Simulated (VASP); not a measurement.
# WC (P1) in VASP: further runs

The runs below take WC through single point, with RPBE.

Everything below comes from runs of VASP 6.6.1. Logs are shortened: lines on timing, memory, paths and dates and some standing lists are left out, and cuts for length are marked.

## 1. The cell of the first run

The typed cell holds 8 atoms: a = 5.830 Å, b = 2.915 Å, c = 5.690 Å, α = 90.00°, β = 90.00°, γ = 120.00°.

## 2. Single point, RPBE

File INCAR:

```
PREC = Accurate ; ENCUT = 520
EDIFF = 1E-6 ; ISMEAR = -1
SIGMA = 0.1 ; LREAL = F
LASPH = T ; NELM = 120
ALGO = Normal ; ISIF = 2
LWAVE = F ; LCHARG = F
GGA = RP ; NBANDS = 46
GGA_COMPAT = F
```

File KPOINTS:

```
Automatic mesh
0
Gamma
  2 2 1
```

File POSCAR:

```
WC
1.0
    5.8297530000      0.0000000000      0.0000000000
   -1.4574380000      2.5243570000      0.0000000000
    0.0000000000      0.0000000000      5.6895500000
W C
4 4
Direct
    0.0013125035     -0.0006116409      0.0008677312
   -0.0011667525     -0.0011004783      0.5000574738
    0.4999860419     -0.0003450384     -0.0000766317
    0.4993242389      0.0008013922      0.4995045302
    0.3409700128      0.3487612885      0.2517478535
    0.3308288530      0.3255078422      0.7509405841
    0.8334325942      0.3310858963      0.2461203434
    0.8332984249      0.3403060661      0.7491406174
```

Potentials or basis: VASP PAW PBE potentials, release 64 (W_sv, C).

On the command line:

```console
$ cat potpaw_PBE.64/W_sv/POTCAR potpaw_PBE.64/C/POTCAR > POTCAR
$ mpirun -np 1 vasp_std > vasp.out
```

OUTCAR:

```text
PREC = Accurate
   ENCUT = 520
   EDIFF = 1E-6
   ISMEAR = -1
   LREAL = F
   LASPH = T
   NELM = 120
   ISIF = 2
   GGA = RP

 ion  position               nearest neighbor table
   1  0.001  0.999  0.001-   7 2.19   6 2.19   7 2.19   8 2.20   8 2.23   5 2.23   2 2.84   2 2.85
                             3 2.91   3 2.91   3 2.92   3 2.92
   2  0.999  0.999  0.500-   8 2.18   6 2.20   7 2.21   8 2.21   7 2.22   5 2.23   1 2.84   1 2.85
                             4 2.91   4 2.91   4 2.91   4 2.92
   3  0.500  1.000  1.000-   5 2.18   7 2.19   6 2.20   8 2.21   5 2.21   6 2.21   4 2.84   4 2.85
                             1 2.91   1 2.91   1 2.92   1 2.92
   4  0.499  0.001  0.500-   5 2.17   5 2.19   6 2.20   8 2.20   7 2.22   6 2.23   3 2.84   3 2.85
                             2 2.91   2 2.91   2 2.91   2 2.92
   5  0.341  0.349  0.252-   4 2.17   3 2.18   4 2.19   3 2.21   1 2.23   2 2.23
   6  0.331  0.326  0.751-   1 2.19   3 2.20   4 2.20   2 2.20   3 2.21   4 2.23
   7  0.833  0.331  0.246-   1 2.19   1 2.19   3 2.19   2 2.21   4 2.22   2 2.22
   8  0.833  0.340  0.749-   2 2.18   1 2.20   4 2.20   3 2.21   2 2.21   1 2.23

  Warning from LATTYP: Monoclinic adjustment (A1->A3, A2->A1, A3->A2)!
  LATTYP: Found a simple orthorhombic cell.
 ALAT       =     2.9148762902
 B/A-ratio  =     1.7320509897
 C/A-ratio  =     1.9519010186

  Lattice vectors:

 A1 = (   1.4574380000,  -2.5243570000,   0.0000000000)
 A2 = (   4.3723150000,   2.5243570000,   0.0000000000)
 A3 = (   0.0000000000,   0.0000000000,   5.6895500000)

Analysis of symmetry for initial positions (statically):
=====================================================================
 Subroutine PRICEL returns:
 Original cell was already a primitive cell.

 Routine SETGRP: Setting up the symmetry group for a
 simple orthorhombic supercell.

 Subroutine GETGRP returns: Found  1 space group operations
 (whereof  1 operations were pure point group operations)
 out of a pool of  8 trial point group operations.

The static configuration has the point symmetry C_1 .

Analysis of symmetry for dynamics (positions and initial velocities):
=====================================================================
 Subroutine PRICEL returns:
 Original cell was already a primitive cell.

 Routine SETGRP: Setting up the symmetry group for a
 simple orthorhombic supercell.

 Subroutine GETGRP returns: Found  1 space group operations
 (whereof  1 operations were pure point group operations)
 out of a pool of  8 trial point group operations.

The dynamic configuration has the point symmetry C_1 .

 Subroutine INISYM returns: Found  1 space group operations
 (whereof  1 operations are pure point group operations),
 and found     1 'primitive' translations

----------------------------------------------------------------------------------------

                                     Primitive cell

  volume of cell :      83.7296

  direct lattice vectors                    reciprocal lattice vectors
     5.829753000  0.000000000  0.000000000     0.171533854  0.099035104  0.000000000
    -1.457438000  2.524357000  0.000000000     0.000000000  0.396140483  0.000000000
     0.000000000  0.000000000  5.689550000     0.000000000  0.000000000  0.175760825

  length of vectors
     5.829753000  2.914876290  5.689550000     0.198070227  0.396140483  0.175760825

  position of ions in fractional coordinates (direct lattice)
     0.001312504  0.999388359  0.000867731
     0.998833248  0.998899522  0.500057474
     0.499986042  0.999654962  0.999923368
     0.499324239  0.000801392  0.499504530
     0.340970013  0.348761289  0.251747853
     0.330828853  0.325507842  0.750940584
     0.833432594  0.331085896  0.246120343
     0.833298425  0.340306066  0.749140617

  ion indices of the primitive-cell ions
   primitive index   ion index
                 1           1
                 2           2
                 3           3
                 4           4
                 5           5
                 6           6
                 7           7
                 8           8

----------------------------------------------------------------------------------------

 KPOINTS: Automatic mesh

Automatic generation of k-mesh.
 Grid dimensions read from file:
 generate k-points for:    2    2    1

 Generating k-lattice:

  Cartesian coordinates                     Fractional coordinates (reciprocal lattice)
     0.085766927  0.049517552  0.000000000     0.500000000 -0.000000000  0.000000000
     0.000000000  0.198070241  0.000000000     0.000000000  0.500000000  0.000000000
     0.000000000  0.000000000  0.175760825     0.000000000  0.000000000  1.000000000

  Length of vectors
     0.099035113  0.198070241  0.175760825

  Shift w.r.t. Gamma in fractional coordinates (k-lattice)
     0.000000000  0.000000000  0.000000000

 Subroutine IBZKPT returns following result:
 ===========================================

 Found      4 irreducible k-points:

 Following reciprocal coordinates:
            Coordinates               Weight
  0.000000  0.000000  0.000000      1.000000
  0.500000 -0.000000  0.000000      1.000000
  0.000000  0.500000  0.000000      1.000000
  0.500000  0.500000  0.000000      1.000000
   k-points           NKPTS =      4   k-points in BZ     NKDIM =      4   number of bands    NBANDS=     46
   number of dos      NEDOS =    301   number of ions     NIONS =      8
   total plane-waves  NPLWV =  48384
   dimension x,y,z NGX =    48 NGY =   24 NGZ =   42
   dimension x,y,z NGXF=    96 NGYF=   48 NGZF=   84
   ions per type =               4   4
   NGX,Y,Z   is equivalent  to a cutoff of  13.69, 13.69, 12.27 a.u.
   NGXF,Y,Z  is equivalent  to a cutoff of  27.38, 27.38, 24.54 a.u.
 SYSTEM =  unknown system
   PREC   = accura    normal or accurate (medium, high low for compatibility)
   ISTART =      0    job   : 0-new  1-cont  2-samecut
   ICHARG =      2    charge: 1-file 2-atom 10-const
   ISPIN  =      1    spin polarized calculation?
   LNONCOLLINEAR =      F non collinear calculations
   LSORBIT =      F    spin-orbit coupling
   LASPH  =      T    aspherical Exc in radial PAW
   ENCUT  =  520.0 eV  38.22 Ry    6.18 a.u.  10.84  5.42 10.58*2*pi/ulx,y,z
   NELM   =    120;   NELMIN=  2; NELMDL= -5     # of ELM steps
   EDIFF  = 0.1E-05   stopping-criterion for ELM
   LREAL  =      F    real-space projection
[... 7 lines left out ...]
   TEBEG  =    0.0;   TEEND  =   0.0 temperature during run
   PSTRESS=    0.0 pullay stress
   NELECT =      72.0000    total number of electrons
   NUPDOWN=      -1.0000    fix difference up-down
   EMIN   =  10.00;   EMAX   =-10.00  energy-range for DOS
   EFERMI =   0.00;   METHOD = LEGACY
   ISMEAR =    -1;   SIGMA  =   0.10  broadening in eV -4-tet -1-fermi 0-gaus
   EFERMI_NEDOS =   21; number of points for ismear=-14 and -15
   IALGO  =     38    algorithm
   IMIX   =      4    mixing-type and parameters
     AMIX     =   0.40;   BMIX     =  1.00
     AMIX_MAG =   1.60;   BMIX_MAG =  1.00
  volume/ion in A,a.u.               =      10.47        70.63
  Fermi-wavevector in a.u.,A,eV,Ry     =   1.556776  2.941880 32.974408  2.423551
  Thomas-Fermi vector in A             =   2.660522
   LORBIT       =      0    0 simple, 1 ext, 2 COOP (PROOUT), +10 PAW based schemes
   GGA     = RP    functional components
   LHFCALC =     F    Hartree Fock is set to
   AEXX    =    0.0000 exact exchange contribution
   IVDW    =     0    specifies the selected vdW correction
   LEPSILON=     F    determine dielectric tensor
   LRPA    =     F    only Hartree local field effects (RPA)
 non-spin polarized calculation
  energy-cutoff  :      520.00
  volume of cell :       83.73
 maximum number of plane-waves:      2286
 NGX is ok and might be reduce to    48

 number of electron      72.0000006 magnetization

 Free energy of the ion-electron system (eV)
  ---------------------------------------------------
  ext. energy  EPLUGINS =         0.00000000
  ---------------------------------------------------
  free energy    TOTEN  =       -83.47966777 eV

  energy without entropy =      -83.36723064  energy(sigma->0) =      -83.42344920

 E-fermi :  11.4536     XC(G=0): -13.6992

 val. band max:       11.3935628930   @ k =   0.0000   0.0000   0.0000
 cond. band min:      12.1481884282   @ k =   0.5000   0.5000   0.0000
 fundamental gap:      0.7546255352
 Fermi energy:        11.4535525057

 k-point     1 :       0.0000    0.0000    0.0000
  band No.  band energies     occupation
      1     -63.2138      2.00000
      2     -63.1743      2.00000
      3     -63.1571      2.00000
      4     -63.1188      2.00000
      5     -27.9723      2.00000
      6     -27.8128      2.00000
[... 38 lines left out ...]
     45      15.7144      0.00000
     46      15.9073      0.00000

 k-point     2 :       0.5000   -0.0000    0.0000
  band No.  band energies     occupation
      1     -63.1878      2.00000
      2     -63.1856      2.00000
      3     -63.1470      2.00000
      4     -63.1437      2.00000
      5     -27.8973      2.00000
      6     -27.8890      2.00000
[... 38 lines left out ...]
     45      15.7889      0.00000
     46      15.8576      0.00000

 k-point     3 :       0.0000    0.5000    0.0000
  band No.  band energies     occupation
      1     -63.1601      2.00000
      2     -63.1578      2.00000
      3     -63.1199      2.00000
      4     -63.1166      2.00000
      5     -27.8400      2.00000
      6     -27.8373      2.00000
[... 38 lines left out ...]
     45      16.0662      0.00000
     46      16.0728      0.00000

 k-point     4 :       0.5000    0.5000    0.0000
  band No.  band energies     occupation
      1     -63.1601      2.00000
      2     -63.1577      2.00000
      3     -63.1198      2.00000
      4     -63.1165      2.00000
      5     -27.8166      2.00000
      6     -27.8086      2.00000
[... 38 lines left out ...]
     45      16.3437      0.00000
     46      16.3867      0.00000

------------------------ aborting loop because EDIFF is reached ----------------------------------------

  FORCE on cell =-STRESS in cart. coord.  units (eV):
  Direction    XX          YY          ZZ          XY          YZ          ZX
  --------------------------------------------------------------------------------------
  -------------------------------------------------------------------------------------
  Total       13.6693413      6.4659752     -4.2853670      6.8329590     -0.0426242     -0.0409196
  in kB      261.5648154    123.7273665    -82.0011153    130.7496543     -0.8156210     -0.7830023
  external PRESSURE =     101.0970222 kB  Pullay stress =       0.0000000 kB

 VOLUME and BASIS-vectors are now :
 -----------------------------------------------------------------------------
  energy-cutoff  :      520.00
  volume of cell :       83.73
      direct lattice vectors                 reciprocal lattice vectors
     5.829753000  0.000000000  0.000000000     0.171533854  0.099035104  0.000000000
    -1.457438000  2.524357000  0.000000000     0.000000000  0.396140483  0.000000000
     0.000000000  0.000000000  5.689550000     0.000000000  0.000000000  0.175760825

 POSITION                                       TOTAL-FORCE (eV/Angst)
 -----------------------------------------------------------------------------------
     -1.44890      2.52281      0.00494        -0.187354      0.131797     -0.198410
      4.36712      2.52158      2.84510         0.092400      0.194366     -0.177285
      1.45786      2.52349      5.68911         0.068495      0.138411     -0.057992
      2.90977      0.00202      2.84196         0.101854      0.083795      0.360301
      1.47947      0.88040      1.43233        -0.282059     -0.646588     -0.151337
      1.45424      0.82170      4.27251         0.006279      0.328459     -0.125147
      4.37617      0.83578      1.40031         0.006805      0.136211      0.301430
      4.36195      0.85905      4.26227         0.193581     -0.366450      0.048440
 -----------------------------------------------------------------------------------
    total drift:                                0.000172      0.000286      0.000097

  FREE ENERGIE OF THE ION-ELECTRON SYSTEM (eV)
  ---------------------------------------------------
  free  energy   TOTEN  =       -83.4796677681 eV

  energy  without entropy=      -83.3672306378  energy(sigma->0) =      -83.42344920
```

Run time: 29 s. Hardware: 1 thread of Intel Xeon 8259CL, shared host; peak memory 0.21 GiB.

What came out:

* Free energy: -83.4797 eV
* Pressure: 10.1 GPa
* Largest force: 0.721 eV/Å
* Band gap on the k mesh: 0.05 eV

Forces on the atoms (eV/Å):
```
W   -0.187  0.132 -0.198
W    0.092  0.194 -0.177
W    0.068  0.138 -0.058
W    0.102  0.084  0.360
C   -0.282 -0.647 -0.151
C    0.006  0.328 -0.125
C    0.007  0.136  0.301
C    0.194 -0.366  0.048
```

Caveat: the k points lie up to 1.10 Å⁻¹ apart, too coarse for converged energies, forces and pressures; the smearing spreads over this small gap; the PAW data sets were made with another functional, which shifts forces and pressure a little; spin-orbit coupling is left out, which moves the levels of the heavy elements. A k mesh can miss the band edges.

(Continued in part 2 of 2.)

The gap in the log of VASP goes by the Fermi energy; the results here count the filled bands.